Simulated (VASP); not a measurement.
# Co (P6_3/mmc) in VASP: a series of runs

Co is run at these levels: PBE, LDA; tasks: elastic constants.

Everything below comes from runs of VASP 6.6.1. Logs are shortened: lines on timing, memory, paths and dates and some standing lists are left out, and cuts for length are marked.

### 1 The cell of the first run

It takes space group P6_3/mmc (No. 194, hexagonal). Conventional cell: a = 2.472 Å, b = 2.472 Å, c = 4.021 Å, α = 90.00°, β = 90.00°, γ = 120.00°. Within 3.3 Å of Co (site symmetry -6m2) lie 12 Co at 2.47 Å.

### 2 Elastic constants, PBE, collinear spin, ferromagnetic start

INCAR reads:

```
SYSTEM = Co
ALGO = Normal
EDIFF = 1E-8
ENCUT = 600
GGA = PE
IBRION = 6
ISIF = 3
ISMEAR = -1
ISPIN = 2
LASPH = .TRUE.
LCHARG = .FALSE.
LMAXMIX = 4
LORBIT = 11
LREAL = .FALSE.
LWAVE = .FALSE.
MAGMOM = 2 2
NBANDS = 20
NELM = 150
NFREE = 2
NSW = 1
POTIM = 0.015
PREC = Accurate
SIGMA = 0.05
```

KPOINTS reads:

```
k-points
0
G
  9 9 5
  0 0 0
```

POSCAR reads:

```
Co
1.0
    2.4719999032      0.0000000000      0.0000000000
   -1.2359999516      2.1408147143      0.0000000000
    0.0000000000      0.0000000000      4.0211440800
Co
2
Direct
    0.6666666667      0.3333333333      0.7500000000
    0.3333333333      0.6666666667      0.2500000000
```

Potentials or basis: VASP PAW PBE potentials, release 64 (Co).

On the command line:

```sh
$ cat potpaw_PBE.64/Co/POTCAR > POTCAR
$ mpirun -np 1 vasp_std > vasp.out
```

OUTCAR:

```text
SYSTEM = Co
   EDIFF = 1E-8
   ENCUT = 600
   GGA = PE
   IBRION = 6
   ISIF = 3
   ISMEAR = -1
   ISPIN = 2
   LASPH = .TRUE.
   LORBIT = 11
   LREAL = .FALSE.
   NELM = 150
   NFREE = 2
   NSW = 1
   POTIM = 0.015
   PREC = Accurate

 ion  position               nearest neighbor table
   1  0.667  0.333  0.750-   2 2.47   2 2.47   2 2.47   2 2.47   2 2.47   2 2.47
   2  0.333  0.667  0.250-   1 2.47   1 2.47   1 2.47   1 2.47   1 2.47   1 2.47

  LATTYP: Found a hexagonal cell.
 ALAT       =     2.4719999032
 C/A-ratio  =     1.6266764715

  Lattice vectors:

 A1 = (   2.4719999032,   0.0000000000,   0.0000000000)
 A2 = (  -1.2359999516,   2.1408147143,   0.0000000000)
 A3 = (   0.0000000000,   0.0000000000,   4.0211440800)

Analysis of symmetry for initial positions (statically):
=====================================================================
 Subroutine PRICEL returns:
 Original cell was already a primitive cell.

 Routine SETGRP: Setting up the symmetry group for a
 hexagonal supercell.

 Subroutine GETGRP returns: Found 24 space group operations
 (whereof 12 operations were pure point group operations)
 out of a pool of 24 trial point group operations.

The static configuration has the point symmetry D_3d.
 The point group associated with its full space group is D_6h.

Analysis of symmetry for dynamics (positions and initial velocities):
=====================================================================
 Subroutine PRICEL returns:
 Original cell was already a primitive cell.

 Routine SETGRP: Setting up the symmetry group for a
 hexagonal supercell.

 Subroutine GETGRP returns: Found 24 space group operations
 (whereof 12 operations were pure point group operations)
 out of a pool of 24 trial point group operations.

The dynamic configuration has the point symmetry D_3d.
 The point group associated with its full space group is D_6h.

Analysis of structural, dynamic, and magnetic symmetry:
=====================================================================
 Subroutine PRICEL returns:
 Original cell was already a primitive cell.

 Routine SETGRP: Setting up the symmetry group for a
 hexagonal supercell.

 Subroutine GETGRP returns: Found 24 space group operations
 (whereof 12 operations were pure point group operations)
 out of a pool of 24 trial point group operations.

The overall configuration has the point symmetry D_3d.
 The point group associated with its full space group is D_6h.

 Subroutine INISYM returns: Found 24 space group operations
 (whereof 12 operations are pure point group operations),
 and found     1 'primitive' translations

----------------------------------------------------------------------------------------

                                     Primitive cell

  volume of cell :      21.2803

  direct lattice vectors                    reciprocal lattice vectors
     2.471999903  0.000000000  0.000000000     0.404530760  0.233555943  0.000000000
    -1.235999952  2.140814714  0.000000000     0.000000000  0.467111887  0.000000000
     0.000000000  0.000000000  4.021144080     0.000000000  0.000000000  0.248685444

  length of vectors
     2.471999903  2.471999903  4.021144080     0.467111887  0.467111887  0.248685444

  position of ions in fractional coordinates (direct lattice)
     0.666666667  0.333333333  0.750000000
     0.333333333  0.666666667  0.250000000

  ion indices of the primitive-cell ions
   primitive index   ion index
                 1           1
                 2           2

----------------------------------------------------------------------------------------

 KPOINTS: k-points

Automatic generation of k-mesh.
 Grid dimensions read from file:
 generate k-points for:    9    9    5

 Generating k-lattice:

  Cartesian coordinates                     Fractional coordinates (reciprocal lattice)
     0.044947862  0.025950660  0.000000000     0.111111111 -0.000000000  0.000000000
     0.000000000  0.051901321  0.000000000     0.000000000  0.111111111  0.000000000
     0.000000000  0.000000000  0.049737089     0.000000000  0.000000000  0.200000000

  Length of vectors
[... 81 lines left out ...]
   LHFCALC =     F    Hartree Fock is set to
   AEXX    =    0.0000 exact exchange contribution
   IVDW    =     0    specifies the selected vdW correction
   LEPSILON=     F    determine dielectric tensor
   LRPA    =     F    only Hartree local field effects (RPA)
 finite differences with symmetry
 spin polarized calculation
  energy-cutoff  :      600.00
  volume of cell :       21.28
 maximum number of plane-waves:       738
 NGX is ok and might be reduce to    20
   NGX =  9   NGY =  9   NGZ = 17

--------------------------------------- Ionic step        1  -------------------------------------------

 number of electron      17.9999997 magnetization       3.0646903

 Free energy of the ion-electron system (eV)
  ---------------------------------------------------
  ext. energy  EPLUGINS =         0.00000000
  ---------------------------------------------------
  free energy    TOTEN  =       -14.07387926 eV

  energy without entropy =      -14.05662224  energy(sigma->0) =      -14.06525075

------------------------ aborting loop because EDIFF is reached ----------------------------------------

  FORCE on cell =-STRESS in cart. coord.  units (eV):
  Direction    XX          YY          ZZ          XY          YZ          ZX
  --------------------------------------------------------------------------------------
  -------------------------------------------------------------------------------------
  Total        0.3994203      0.3994203      0.2955773      0.0000000     -0.0000000      0.0000000
  in kB       30.0720841     30.0720841     22.2538139      0.0000000     -0.0000000      0.0000000
  external PRESSURE =      27.4659940 kB  Pullay stress =       0.0000000 kB
[... 89 lines left out ...]
  FREE ENERGIE OF THE ION-ELECTRON SYSTEM (eV)
  ---------------------------------------------------
  free  energy   TOTEN  =       -14.0614041474 eV

  energy  without entropy=      -14.0441997641  energy(sigma->0) =      -14.05280196

[... ionic steps 4 to 14 ...]

--------------------------------------- Ionic step       15  -------------------------------------------

 number of electron      17.9999997 magnetization       3.0647976

------------------------ aborting loop because EDIFF is reached ----------------------------------------
[... 67 lines left out ...]
--------------------------------------- Ionic step       17  -------------------------------------------

 number of electron      17.9999999 magnetization       3.0649676

 Free energy of the ion-electron system (eV)
  ---------------------------------------------------
  ext. energy  EPLUGINS =         0.00000000
  ---------------------------------------------------
  free energy    TOTEN  =       -14.07314858 eV

  energy without entropy =      -14.05593174  energy(sigma->0) =      -14.06454016

 E-fermi :  10.5505     XC(G=0): -13.5181

 val. band max:       10.5453283920   @ k =   0.3333   0.3333   0.4000
 cond. band min:      10.5539380873   @ k =   0.1111   0.0000   0.2000
 fundamental gap:      0.0086096954
 Fermi energy:        10.5504502003

 spin component 1

 k-point     1 :       0.0000    0.0000    0.0000
  band No.  band energies     occupation
      1       1.5231      1.00000
      2       5.3367      1.00000
      3       7.9047      1.00000
      4       7.9586      1.00000
      5       7.9586      1.00000
      6       8.2744      1.00000
[... 541 lines left out ...]
     19      29.1811      0.00000
     20      41.7312      0.00000

 [... further k-points ...]

 spin component 2

 k-point     1 :       0.0000    0.0000    0.0000
  band No.  band energies     occupation
      1       1.4985      1.00000
      2       6.2154      1.00000
      3       9.4517      1.00000
      4       9.5140      1.00000
      5       9.5140      1.00000
      6       9.8797      1.00000
[... 572 lines left out ...]
  FREE ENERGIE OF THE ION-ELECTRON SYSTEM (eV)
  ---------------------------------------------------
  free  energy   TOTEN  =       -14.0731485799 eV

  energy  without entropy=      -14.0559317404  energy(sigma->0) =      -14.06454016

 INTERNAL STRAIN TENSORS FROM STRAINED CELLS
 ============================================

 INTERNAL STRAIN TENSOR FOR ION    1 for displacements in x,y,z  (eV/Angst):
          X           Y           Z          XY          YZ          ZX
  --------------------------------------------------------------------------------
  x     0.00000    -0.00000     0.00000     2.94389    -0.00000    -0.00000
  y     2.94316    -2.94380    -0.00000     0.00006    -0.00009     0.00011
  z    -0.00000     0.00000     0.00000     0.00000     0.00201    -0.00000

 INTERNAL STRAIN TENSORS FROM DISPLACED ATOMS
 ============================================

 INTERNAL STRAIN TENSOR FOR ION    1 for displacements in x,y,z  (eV/Angst):
          X           Y           Z          XY          YZ          ZX
  --------------------------------------------------------------------------------
  x     0.00000     0.00000     0.00000     2.95277     0.00000     0.00000
  y     2.95277    -2.95277     0.00000    -0.00000     0.00000     0.00000
  z    -0.00000     0.00000     0.00000     0.00000     0.00000     0.00000

 INTERNAL STRAIN TENSOR FOR ION    2 for displacements in x,y,z  (eV/Angst):
          X           Y           Z          XY          YZ          ZX
  --------------------------------------------------------------------------------
  x    -0.00000     0.00000     0.00000    -2.95277     0.00000     0.00000
  y    -2.95277     2.95277     0.00000     0.00000     0.00000     0.00000
  z     0.00000    -0.00000    -0.00000     0.00000    -0.00000     0.00000

 Eigenvectors and eigenvalues of the dynamical matrix
 ----------------------------------------------------

   1 f  =    7.349456 THz    46.177991 2PiTHz  245.151448 cm-1    30.394892 meV
             X         Y         Z           dx          dy          dz
      1.236000  0.713605  3.015858     0.000000   -0.000000   -0.707107
     -0.000000  1.427210  1.005286    -0.000000   -0.000000    0.707107
[... 11 lines left out ...]
   4 f  =    0.000000 THz     0.000000 2PiTHz    0.000001 cm-1     0.000000 meV
             X         Y         Z           dx          dy          dz
      1.236000  0.713605  3.015858     0.213290    0.430443    0.518870
     -0.000000  1.427210  1.005286     0.213290    0.430443    0.518870

   5 f/i=    0.000000 THz     0.000000 2PiTHz    0.000001 cm-1     0.000000 meV
             X         Y         Z           dx          dy          dz
      1.236000  0.713605  3.015858    -0.667931    0.061042    0.223925
     -0.000000  1.427210  1.005286    -0.667931    0.061042    0.223925

   6 f/i=    0.000000 THz     0.000000 2PiTHz    0.000002 cm-1     0.000000 meV
             X         Y         Z           dx          dy          dz
      1.236000  0.713605  3.015858     0.091519   -0.557667    0.425008
     -0.000000  1.427210  1.005286     0.091519   -0.557667    0.425008

--------------------------------------------------------------------------------------------------------

 ELASTIC MODULI CONTR FROM IONIC RELAXATION (kBar)
 Direction    XX          YY          ZZ          XY          YZ          ZX
 --------------------------------------------------------------------------------
 XX        -302.1776    302.1776     -0.0000     -0.0000     -0.0000      0.0000
 YY         302.1776   -302.1776      0.0000      0.0000      0.0000      0.0000
 ZZ          -0.0000      0.0000     -0.0000     -0.0000     -0.0000      0.0000
 XY          -0.0000      0.0000     -0.0000   -302.1776     -0.0000      0.0000
 YZ          -0.0000      0.0000     -0.0000     -0.0000     -0.0000      0.0000
 ZX           0.0000      0.0000      0.0000      0.0000      0.0000      0.0000
 --------------------------------------------------------------------------------

 TOTAL ELASTIC MODULI (kBar)
 Direction    XX          YY          ZZ          XY          YZ          ZX
 --------------------------------------------------------------------------------
 XX        3813.7271   1919.8924   1294.9685     -0.0000     -0.0000      0.0000
 YY        1919.8924   3813.7271   1294.9685      0.0000      0.0000      0.0000
 ZZ        1294.9685   1294.9685   4073.1591     -0.0000     -0.0000      0.0000
 XY          -0.0000      0.0000     -0.0000    946.9174     -0.0000     -0.0000
 YZ           0.0000     -0.0000     -0.0000     -0.0000    994.9301      0.0000
 ZX           0.0000      0.0000      0.0000     -0.0000      0.0000    994.9302
 --------------------------------------------------------------------------------

 total charge

# of ion       s       p       d       tot
------------------------------------------
    1        0.495   0.536   7.280   8.311
    2        0.495   0.536   7.280   8.311
--------------------------------------------------
tot          0.990   1.072  14.561  16.623

 magnetization (x)

# of ion       s       p       d       tot
------------------------------------------
    1       -0.017  -0.059   1.628   1.552
    2       -0.017  -0.059   1.628   1.552
--------------------------------------------------
tot         -0.034  -0.119   3.256   3.103
```

Wall time 23 min (1 thread of AMD EPYC 7R43 (Zen 3), shared host); peak memory 0.25 GiB.

What came out:

* Net moment: 3.06 μB per cell
* Site moments: Co +1.55 μB
* Valence electrons inside the program's atomic spheres: Co 8.31
* Voigt bulk modulus: 233 GPa
* Highest phonon frequency at Γ: 245 cm⁻¹

Phonon frequencies in cm⁻¹ (negative: imaginary):
| q point | frequencies |
| --- | --- |
| (0.000, 0.000, 0.000) | 0 0 0 142 142 245 |

Elastic tensor in Voigt notation (GPa, in the Cartesian axes of the cell as first typed):
```
384 195 132   0   0   0
195 384 132   0   0   0
132 132 410   0   0   0
  0   0   0  99   0   0
  0   0   0   0  99   0
  0   0   0   0   0  95
```

Clamped-ion elastic tensor (GPa):
```
415 165 132   0   0   0
165 415 132   0   0   0
132 132 410   0   0   0
  0   0   0  99   0   0
  0   0   0   0  99   0
  0   0   0   0   0 125
```

On the elastic constants: the pressures along x, y and z are 3.0, 3.0 and 2.2 GPa, from the first "in kB" line of OUTCAR. With IBRION = 6, VASP's tables follow a convention in which the nine constants of the upper-left block (C11, C12, …, C33) lack the cell's pressure, while stability, moduli and sound speeds follow from the slopes of stress against strain, which include it. So each of those nine had the mean of the pressures along its two axes added, and the others, such as C44, are unchanged. For a stress that isn't hydrostatic this is approximate, and the constants may still be off by about 0.78 GPa. That makes C11 384 GPa in place of 381, and the Voigt bulk modulus 233 GPa in place of 230. The table in the OUTCAR excerpt is as VASP printed it.

Caveat: the cell is under stress, which shifts elastic constants.

### 3 Elastic constants, LDA, collinear spin, ferromagnetic start

INCAR reads:

```
SYSTEM = Co
PREC     = Accurate       ! precision mode
ENCUT    = 600            ! plane-wave cutoff, eV
EDIFF    = 1E-8           ! SCF threshold, eV
ISMEAR   = -1             ! smearing method
SIGMA    = 0.05           ! smearing width, eV
LREAL    = .FALSE.        ! projectors in reciprocal space
LASPH    = .TRUE.         ! aspherical terms in the spheres
NELM     = 150            ! most SCF steps
ALGO     = Fast           ! electronic algorithm
ISIF     = 3              ! what is computed and relaxed
LWAVE    = .FALSE.        ! write WAVECAR
LCHARG   = .FALSE.        ! write CHGCAR
ISPIN    = 2              ! spin polarisation
MAGMOM   = 2 2            ! initial moments
LORBIT   = 11             ! projections on sites
LMAXMIX  = 4              ! l up to which the mixer works
GGA      = CA             ! functional
IBRION   = 6              ! ionic algorithm
NFREE    = 2            
POTIM    = 0.015          ! step
NSW      = 1              ! ionic steps
```

KPOINTS reads:

```
regular mesh
0
G
  9 9 5
  0 0 0
```

POSCAR is that of step 2.

Potentials or basis: VASP PAW LDA potentials, release 64 (Co).

On the command line:

```sh
$ cat potpaw_LDA.64/Co/POTCAR > POTCAR
$ mpirun -np 1 vasp_std > vasp.out
```

It took 16 min on 1 thread of Oxide Virtual Turin-like, shared host; peak memory 0.22 GiB.

It converged, with:

- Net moment: 3.01 μB per cell
- Site moments: Co +1.51 μB
- Valence electrons inside the program's atomic spheres: Co 8.32
- Voigt bulk modulus: 202 GPa
- Highest phonon frequency at Γ: 224 cm⁻¹

Phonon frequencies in cm⁻¹ (negative: imaginary):
```
              q point        frequencies
(0.000, 0.000, 0.000)  0 0 0 138 138 224
```

Elastic tensor in Voigt notation (GPa, in the Cartesian axes of the cell as first typed):
```
344 158 112   0   0   0
158 344 112   0   0   0
112 112 364   0   0   0
  0   0   0  93   0   0
  0   0   0   0  93   0
  0   0   0   0   0  93
```

Clamped-ion elastic tensor (GPa):
```
366 136 112   0   0   0
136 366 112   0   0   0
112 112 364   0   0   0
  0   0   0  93   0   0
  0   0   0   0  93   0
  0   0   0   0   0 115
```

On the elastic constants: here the pressures along x, y and z are −15.1, −15.1 and −16.9 GPa, so each of the nine constants of the upper-left block (C11, C12, …, C33) had the mean of the pressures along its two axes added. For a stress that isn't hydrostatic this is approximate, and the constants may still be off by about 1.8 GPa. That makes C11 344 GPa in place of 359, and the Voigt bulk modulus 202 GPa in place of 217.

Caveat: the cell is under stress, which shifts elastic constants.
